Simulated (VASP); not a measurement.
# TaBiO (R-3m) in VASP: single point with PBE

Aim: the single point of TaBiO with PBE.

Program: VASP 6.6.1. These are calculated values, not measurements. Logs are shortened: lines on timing, memory, paths and dates and some standing lists are left out, and cuts for length are marked.

### Step 1. The cell of the first run

The structure is trigonal, space group R-3m (No. 166). Conventional cell: a = 5.193 Å, b = 5.193 Å, c = 14.571 Å, α = 90.00°, β = 90.00°, γ = 120.00°. Ta (site symmetry 3m) has 1 O at 1.83 Å within 2.4 Å. Bi (site symmetry -3m) has 2 O at 2.54 Å and 6 Ta at 3.04 Å within 3.4 Å. Within 3.9 Å of Bi (site symmetry -3m) lie 8 Ta at 2.92 to 3.57 Å and 6 O at 3.00 Å and 6 Bi at 3.86 Å. Within 2.4 Å of O (site symmetry 3m) lie 1 Ta at 1.83 Å.

The cell was generated, and may not be a known phase.

### Step 2. Single point, PBE

Contents of INCAR:

```
SYSTEM = TaBiO
ALGO     = Normal         ! electronic algorithm
EDIFF    = 1E-6           ! SCF threshold, eV
ENCUT    = 600            ! plane-wave cutoff, eV
GGA      = PE             ! functional
GGA_COMPAT= .FALSE.      
ISIF     = 2              ! what is computed and relaxed
ISMEAR   = 0              ! smearing method
LASPH    = .TRUE.         ! aspherical terms in the spheres
LCHARG   = .FALSE.        ! write CHGCAR
LREAL    = .FALSE.        ! projectors in reciprocal space
LWAVE    = .FALSE.        ! write WAVECAR
NBANDS   = 41             ! bands
NELM     = 120            ! most SCF steps
PREC     = Accurate       ! precision mode
SIGMA    = 0.15           ! smearing width, eV
```

Contents of KPOINTS:

```
k-points
0
G
  3 3 3
  0 0 0
```

Contents of POSCAR:

```
TaBiO
1.0
    2.5962820750      1.4989641565      4.8571082707
   -2.5962820750      1.4989641565      4.8571082707
    0.0000000000     -2.9979283082      4.8571082722
Ta Bi O
2 2 2
Direct
    0.7002419050      0.7002419050      0.7002419050
    0.2997580950      0.2997580950      0.2997580950
    0.0000000000      0.0000000000      0.0000000000
    0.5000000000      0.5000000000      0.5000000000
    0.1743322148      0.1743322148      0.1743322148
    0.8256677852      0.8256677852      0.8256677852
```

Potentials or basis: VASP PAW PBE potentials, release 64 (Ta_pv, Bi_d, O).

Launch:

```sh
> cat potpaw_PBE.64/Ta_pv/POTCAR potpaw_PBE.64/Bi_d/POTCAR potpaw_PBE.64/O/POTCAR > POTCAR
> mpirun -np 1 vasp_std > vasp.out
```

OUTCAR:

```text
SYSTEM = TaBiO
   EDIFF = 1E-6
   ENCUT = 600
   GGA = PE
   ISIF = 2
   ISMEAR = 0
   LASPH = .TRUE.
   LREAL = .FALSE.
   NELM = 120
   PREC = Accurate

 ion  position               nearest neighbor table
   1  0.700  0.700  0.700-   6 1.83   4 2.92   3 3.04   3 3.04   3 3.04   2 3.15   2 3.15   2 3.15
                             4 3.57   4 3.57   4 3.57
   2  0.300  0.300  0.300-   5 1.83   4 2.92   3 3.04   3 3.04   3 3.04   1 3.15   1 3.15   1 3.15
                             4 3.57   4 3.57   4 3.57
   3  0.000  0.000  0.000-   5 2.54   6 2.54   1 3.04   1 3.04   2 3.04   2 3.04   1 3.04   2 3.04
                             4 3.86   4 3.86   4 3.86   4 3.86   4 3.86   4 3.86
   4  0.500  0.500  0.500-   1 2.92   2 2.92   2 3.57   2 3.57   1 3.57   1 3.57   2 3.57   1 3.57
                             3 3.86   3 3.86   3 3.86   3 3.86   3 3.86   3 3.86
   5  0.174  0.174  0.174-   2 1.83   3 2.54
   6  0.826  0.826  0.826-   1 1.83   3 2.54

  LATTYP: Found a trigonal (rhomboedric) cell.
 ALAT       =     5.7078082404
 COS(alpha) =     0.5861957019

  Lattice vectors:

 A1 = (   2.5962820750,   1.4989641565,   4.8571082707)
 A2 = (  -2.5962820750,   1.4989641565,   4.8571082707)
 A3 = (   0.0000000000,  -2.9979283082,   4.8571082722)

Analysis of symmetry for initial positions (statically):
=====================================================================
 Subroutine PRICEL returns:
 Original cell was already a primitive cell.

 Routine SETGRP: Setting up the symmetry group for a
 trigonal (rhombohedral) supercell.

 Subroutine GETGRP returns: Found 12 space group operations
 (whereof 12 operations were pure point group operations)
 out of a pool of 12 trial point group operations.

The static configuration has the point symmetry D_3d.

Analysis of symmetry for dynamics (positions and initial velocities):
=====================================================================
 Subroutine PRICEL returns:
 Original cell was already a primitive cell.

 Routine SETGRP: Setting up the symmetry group for a
 trigonal (rhombohedral) supercell.

 Subroutine GETGRP returns: Found 12 space group operations
 (whereof 12 operations were pure point group operations)
 out of a pool of 12 trial point group operations.

The dynamic configuration has the point symmetry D_3d.

 Subroutine INISYM returns: Found 12 space group operations
 (whereof 12 operations are pure point group operations),
 and found     1 'primitive' translations

----------------------------------------------------------------------------------------

                                     Primitive cell

  volume of cell :     113.4154

  direct lattice vectors                    reciprocal lattice vectors
     2.596282075  1.498964157  4.857108271     0.192583081  0.111187893  0.068627940
    -2.596282075  1.498964157  4.857108271    -0.192583081  0.111187893  0.068627940
     0.000000000 -2.997928308  4.857108272     0.000000000 -0.222375787  0.068627940

  length of vectors
     5.707808240  5.707808240  5.707808240     0.232724697  0.232724697  0.232724697

  position of ions in fractional coordinates (direct lattice)
     0.700241905  0.700241905  0.700241905
     0.299758095  0.299758095  0.299758095
     0.000000000  0.000000000  0.000000000
     0.500000000  0.500000000  0.500000000
     0.174332215  0.174332215  0.174332215
     0.825667785  0.825667785  0.825667785

  ion indices of the primitive-cell ions
   primitive index   ion index
                 1           1
                 2           2
                 3           3
                 4           4
                 5           5
                 6           6

----------------------------------------------------------------------------------------

 KPOINTS: k-points

Automatic generation of k-mesh.
 Grid dimensions read from file:
 generate k-points for:    3    3    3

 Generating k-lattice:

  Cartesian coordinates                     Fractional coordinates (reciprocal lattice)
     0.064194360  0.037062631  0.022875980     0.333333333  0.000000000  0.000000000
    -0.064194360  0.037062631  0.022875980     0.000000000  0.333333333  0.000000000
     0.000000000 -0.074125262  0.022875980     0.000000000  0.000000000  0.333333333

  Length of vectors
     0.077574899  0.077574899  0.077574899

  Shift w.r.t. Gamma in fractional coordinates (k-lattice)
     0.000000000  0.000000000  0.000000000

 Subroutine IBZKPT returns following result:
 ===========================================

 Found      6 irreducible k-points:

 Following reciprocal coordinates:
            Coordinates               Weight
  0.000000  0.000000  0.000000      1.000000
  0.333333  0.000000  0.000000      6.000000
  0.333333  0.333333  0.000000      6.000000
 -0.333333  0.333333  0.000000      6.000000
  0.333333  0.333333  0.333333      2.000000
 -0.333333  0.333333  0.333333      6.000000
   k-points           NKPTS =      6   k-points in BZ     NKDIM =      6   number of bands    NBANDS=     41
   number of dos      NEDOS =    301   number of ions     NIONS =      6
   total plane-waves  NPLWV = 110592
   dimension x,y,z NGX =    48 NGY =   48 NGZ =   48
   dimension x,y,z NGXF=    96 NGYF=   96 NGZF=   96
   ions per type =               2   2   2
   NGX,Y,Z   is equivalent  to a cutoff of  13.98, 13.98, 13.98 a.u.
   NGXF,Y,Z  is equivalent  to a cutoff of  27.96, 27.96, 27.96 a.u.
 SYSTEM =  TaBiO
   PREC   = accura    normal or accurate (medium, high low for compatibility)
   ISTART =      0    job   : 0-new  1-cont  2-samecut
   ICHARG =      2    charge: 1-file 2-atom 10-const
   ISPIN  =      1    spin polarized calculation?
   LNONCOLLINEAR =      F non collinear calculations
   LSORBIT =      F    spin-orbit coupling
   LASPH  =      T    aspherical Exc in radial PAW
   ENCUT  =  600.0 eV  44.10 Ry    6.64 a.u.  11.40 11.40 11.40*2*pi/ulx,y,z
   NELM   =    120;   NELMIN=  2; NELMDL= -5     # of ELM steps
   EDIFF  = 0.1E-05   stopping-criterion for ELM
   LREAL  =      F    real-space projection
   EDIFFG = 0.1E-04   stopping-criterion for IOM
   NSW    =      0    number of steps for IOM
   IBRION =     -1    ionic relax: 0-MD 1-quasi-New 2-CG
   NFREE  =      0    steps in history (QN), initial steepest desc. (CG)
   ISIF   =      2    stress and relaxation
   ISYM   =      2    0-nonsym 1-usesym 2-fastsym
   POTIM  = 0.5000    time-step for ionic-motion
   TEBEG  =    0.0;   TEEND  =   0.0 temperature during run
   PSTRESS=    0.0 pullay stress
   NELECT =      64.0000    total number of electrons
   NUPDOWN=      -1.0000    fix difference up-down
   EMIN   =  10.00;   EMAX   =-10.00  energy-range for DOS
   EFERMI =   0.00;   METHOD = LEGACY
   ISMEAR =     0;   SIGMA  =   0.15  broadening in eV -4-tet -1-fermi 0-gaus
   EFERMI_NEDOS =   21; number of points for ismear=-14 and -15
   IALGO  =     38    algorithm
   IMIX   =      4    mixing-type and parameters
     AMIX     =   0.40;   BMIX     =  1.00
     AMIX_MAG =   1.60;   BMIX_MAG =  1.00
  volume/ion in A,a.u.               =      18.90       127.56
  Fermi-wavevector in a.u.,A,eV,Ry     =   1.352833  2.556483 24.900790  1.830156
  Thomas-Fermi vector in A             =   2.480139
   LORBIT       =      0    0 simple, 1 ext, 2 COOP (PROOUT), +10 PAW based schemes
   GGA     = PE    functional components
   LHFCALC =     F    Hartree Fock is set to
   AEXX    =    0.0000 exact exchange contribution
   IVDW    =     0    specifies the selected vdW correction
   LEPSILON=     F    determine dielectric tensor
   LRPA    =     F    only Hartree local field effects (RPA)
 non-spin polarized calculation
 Gauss-broadening in eV      SIGMA  =   0.15
  energy-cutoff  :      600.00
  volume of cell :      113.42
 maximum number of plane-waves:      3795
 NGX is ok and might be reduce to    48

 number of electron      64.0000005 magnetization

 Free energy of the ion-electron system (eV)
  ---------------------------------------------------
  ext. energy  EPLUGINS =         0.00000000
  ---------------------------------------------------
  free energy    TOTEN  =       -44.85473092 eV

  energy without entropy =      -44.83464615  energy(sigma->0) =      -44.84468853

 E-fermi :   7.0926     XC(G=0): -11.1837

 val. band max:        6.8339495586   @ k =  -0.3333   0.3333   0.0000
 cond. band min:       7.1392351216   @ k =   0.3333   0.0000   0.0000
 fundamental gap:      0.3052855630
 Fermi energy:         7.0926409242

 k-point     1 :       0.0000    0.0000    0.0000
  band No.  band energies     occupation
      1     -28.3422      2.00000
      2     -28.3343      2.00000
      3     -28.0218      2.00000
      4     -28.0218      2.00000
      5     -27.8385      2.00000
      6     -27.8385      2.00000
[... 33 lines left out ...]
     40      12.0567      0.00000
     41      12.1666      0.00000

 k-point     2 :       0.3333    0.0000    0.0000
  band No.  band energies     occupation
      1     -28.3442      2.00000
      2     -28.3412      2.00000
      3     -28.0329      2.00000
      4     -27.9871      2.00000
      5     -27.8664      2.00000
      6     -27.8268      2.00000
[... 33 lines left out ...]
     40      10.2052      0.00000
     41      10.7073      0.00000

 k-point     3 :       0.3333    0.3333    0.0000
  band No.  band energies     occupation
      1     -28.3438      2.00000
      2     -28.3425      2.00000
      3     -28.0332      2.00000
      4     -27.9867      2.00000
      5     -27.8663      2.00000
      6     -27.8265      2.00000
[... 33 lines left out ...]
     40      10.4761      0.00000
     41      10.8142      0.00000

 k-point     4 :      -0.3333    0.3333    0.0000
  band No.  band energies     occupation
      1     -28.3463      2.00000
      2     -28.3436      2.00000
      3     -28.0482      2.00000
      4     -27.9243      2.00000
      5     -27.9237      2.00000
      6     -27.8132      2.00000
[... 33 lines left out ...]
     40      10.8588      0.00000
     41      11.3263      0.00000

 k-point     5 :       0.3333    0.3333    0.3333
  band No.  band energies     occupation
      1     -28.3399      2.00000
      2     -28.3379      2.00000
      3     -28.0214      2.00000
      4     -28.0214      2.00000
      5     -27.8389      2.00000
      6     -27.8389      2.00000
[... 33 lines left out ...]
     40      11.5491      0.00000
     41      11.9228      0.00000

 k-point     6 :      -0.3333    0.3333    0.3333
  band No.  band energies     occupation
      1     -28.3459      2.00000
      2     -28.3408      2.00000
      3     -28.0329      2.00000
      4     -27.9869      2.00000
      5     -27.8660      2.00000
      6     -27.8268      2.00000
[... 33 lines left out ...]
     40      10.3118      0.00000
     41      10.4844      0.00000

------------------------ aborting loop because EDIFF is reached ----------------------------------------

  FORCE on cell =-STRESS in cart. coord.  units (eV):
  Direction    XX          YY          ZZ          XY          YZ          ZX
  --------------------------------------------------------------------------------------
  -------------------------------------------------------------------------------------
  Total        0.4412710      0.4412710      0.9366627      0.0000000      0.0000000      0.0000000
  in kB        6.2336701      6.2336701     13.2318831      0.0000000      0.0000000      0.0000000
  external PRESSURE =       8.5664078 kB  Pullay stress =       0.0000000 kB

 VOLUME and BASIS-vectors are now :
 -----------------------------------------------------------------------------
  energy-cutoff  :      600.00
  volume of cell :      113.42
      direct lattice vectors                 reciprocal lattice vectors
     2.596282075  1.498964157  4.857108271     0.192583081  0.111187893  0.068627940
    -2.596282075  1.498964157  4.857108271    -0.192583081  0.111187893  0.068627940
     0.000000000 -2.997928308  4.857108272     0.000000000 -0.222375787  0.068627940

 POSITION                                       TOTAL-FORCE (eV/Angst)
 -----------------------------------------------------------------------------------
      0.00000      0.00000     10.20345        -0.000000     -0.000000     -0.199239
      0.00000      0.00000      4.36787        -0.000000      0.000000      0.199239
      0.00000      0.00000      0.00000        -0.000000     -0.000000      0.000000
      0.00000      0.00000      7.28566         0.000000     -0.000000      0.000000
      0.00000      0.00000      2.54025        -0.000000     -0.000000     -0.233710
      0.00000      0.00000     12.03107        -0.000000      0.000000      0.233710
 -----------------------------------------------------------------------------------
    total drift:                                0.000000      0.000000     -0.000000

  FREE ENERGIE OF THE ION-ELECTRON SYSTEM (eV)
  ---------------------------------------------------
  free  energy   TOTEN  =       -44.8547309167 eV

  energy  without entropy=      -44.8346461478  energy(sigma->0) =      -44.84468853
```

It took 67 s on 1 thread of Intel Xeon 8481C, shared host; peak memory 0.33 GiB.

What came out:

| Quantity | Value |
| --- | --- |
| Free energy | -44.8547 eV |
| Pressure | 0.9 GPa |
| Largest force | 0.234 eV/Å |
| Band gap on the k mesh | zero (bands 32 and 33 overlap by 0.56 eV) |

Forces on the atoms (eV/Å):
```
Ta   0.000  0.000 -0.199
Ta   0.000  0.000  0.199
Bi   0.000  0.000  0.000
Bi   0.000  0.000  0.000
O    0.000  0.000 -0.234
O    0.000  0.000  0.234
```

Caveat: the k points lie up to 0.49 Å⁻¹ apart, too coarse for converged energies and pressures of a metal; spin-orbit coupling is left out, which moves the levels of the heavy elements.

The gap in the log of VASP goes by the Fermi energy; the results here count the filled bands.